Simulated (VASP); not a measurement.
## MgO2: single point with r2SCAN

The system is MgO2.

```
Mg O
1.0
     1.57848    0.91134    3.46195
    -1.57848    0.91134    3.46195
     0.00000   -1.82267    3.46195
Mg O
1 2
Direct
  0.00000 0.00000 0.00000
  0.42912 0.42912 0.42912
  0.57088 0.57088 0.57088
```

```yaml
Program: VASP 6.6.1
Task: single point
Functional: r2SCAN
Potentials_or_basis: VASP PAW PBE potentials, release 64 (Mg_sv, O)
Cutoff: 920 eV
k_mesh: 12 × 12 × 12
Occupations: gaussian, width 0.02 eV
Spin: no spin polarisation
Dipole_correction: no
Further_INCAR_settings: ALGO = Normal; EDIFF = 1e-06; NBANDS = 18
```

```yaml
Pressure: 0.9 GPa
Largest_force: 0.205 eV/Å
Band_gap_on_the_k_mesh: 3.14 eV
```

Forces on the atoms (eV/Å):
```
Mg   0.000  0.000  0.000
O    0.000  0.000 -0.205
O    0.000  0.000  0.205
```

Stress tensor (GPa, compression positive):
```
0.30 0.00 0.00
0.00 0.30 0.00
0.00 0.00 2.05
```

Levels at points of the mesh, in eV from the valence-band top:
```
           k point  band 8  band 9  band 10  band 11  band 12  band 13  band 14  band 15
(0.00, 0.00, 0.00)   -3.58   -3.58    -0.87    -0.87     5.52     5.81    13.49    15.45
(0.50, 0.00, 0.00)   -6.39   -3.96    -1.31    -1.20     5.08     9.63    11.64    13.96
(0.50, 0.50, 0.00)   -5.72   -4.63    -2.22    -0.17     4.40     8.78    12.25    13.96
(0.50, 0.50, 0.50)   -4.14   -4.14     0.00     0.00     3.14     5.80    10.88    15.61
```

Wall time 17 min on 1 thread of Intel(R) Xeon(R) Platinum 8259CL CPU @ 2.50GHz (Skylake/Cascade Lake), with other jobs on the host, peak memory 0.4 GiB.

Caveat: the PAW data sets were made with another functional, which shifts forces and pressure a little. A k mesh can miss the band edges.
